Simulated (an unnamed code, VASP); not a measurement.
Two plane-wave programs on ScSiS3

The input INCAR:

```
ALGO     = Normal         # electronic algorithm
EDIFF    = 1E-7           # SCF threshold, eV
EDIFFG   = -0.04          # ionic threshold
ENCUT    = 600            # plane-wave cutoff, eV
GGA      = PE             # functional
IBRION   = 2              # ionic algorithm
ISIF     = 3              # what is computed and relaxed
ISMEAR   = 0              # smearing method
LASPH    = True           # aspherical terms in the spheres
LCHARG   = False          # write CHGCAR
LREAL    = False          # projectors in reciprocal space
LWAVE    = False          # write WAVECAR
NELM     = 80             # most SCF steps
NSW      = 90             # ionic steps
PREC     = Accurate       # precision mode
SIGMA    = 0.1            # smearing width, eV
```

File KPOINTS:

```
k-points
0
Gamma
  4 4 4
```

Contents of POSCAR:

```
ScSiS3
1.0
    4.5175989000      0.0000000000      0.0000000000
    0.0000000000      4.5175989000      0.0000000000
    0.0000000000      0.0000000000      5.1676085500
Sc Si S
1 1 3
Direct
    0.0000000000      0.0000000000      0.5000000000
    0.5000000000      0.5000000000      0.5000000000
    0.5000000000      0.0000000000      0.5000000000
    0.0000000000      0.5000000000      0.5000000000
    0.0000000000      0.0000000000      0.0000000000
```

Input for the unnamed code:

```yaml
crystal:
  lattice:
    - [4.5175989, 0.0, 0.0]
    - [0.0, 4.5175989, 0.0]
    - [0.0, 0.0, 5.16760855]
  atoms:
    - { symbol: Sc, position: [0.0, 0.0, 0.5] }
    - { symbol: Si, position: [0.5, 0.5, 0.5] }
    - { symbol: S, position: [0.5, 0.0, 0.5] }
    - { symbol: S, position: [0.0, 0.5, 0.5] }
    - { symbol: S, position: [0.0, 0.0, 0.0] }
basis:
  ecutwfc: 420
kpoints:
  mp_grid: { grid: [4, 4, 4] }
hamiltonian:
  xc: pbe
scf:
  occupations: { method: gaussian, width: 0.1 }
  lower_state_search: "off"
output:
  forces: true
  stress: true
  eigenvalues: true
relax:
  adjacent_minimum: "off"
  f_tol: 0.04
  max_steps: 70
  cell: { stress_tol: 0.4 }
```

Alike in both runs: task relaxation of cell and atoms; functional PBE; k mesh 4 × 4 × 4; occupations gaussian, width 0.1 eV; no spin polarisation.

|  | VASP | unnamed code |
| --- | --- | --- |
| version | VASP 6.6.1 | unnamed code |
| potentials or method | VASP PAW PBE potentials, release 64 (Sc_sv, Si, S), cutoff 600 eV | scalar-relativistic, plane waves, PAW |
| valence electrons in the cell | 33 | 33 |

```tsv
	VASP	unnamed code	unnamed code less VASP
gap on the k mesh at the Fermi level, each at its own relaxed structure (eV)	none	none	-
relaxed volume (Å³/atom)	25.47	25.37	-0.100
relaxed cell length with the largest relative difference (Å)	5.066	5.059	-0.0074
```

A gap of «none» marks a metal or a gap that the smearing closes.

Noted on VASP's run: the volume moved by over 15 %.

Time and hardware:

- unnamed code: 24 s of wall time on 1 thread of an Intel Xeon Platinum 8259CL (Skylake/Cascade Lake), started by `dft run input.yaml --threads 1 --pin off --max-ram 2560MiB --backend cpu --events-out ev --progress --plain --runs-dir out`.

Each time is that of a single run on a shared host, so it is rough. The unnamed code's time covers its whole relaxation, of 6 steps. The unnamed code was a development build. These times show the scale of the cost.
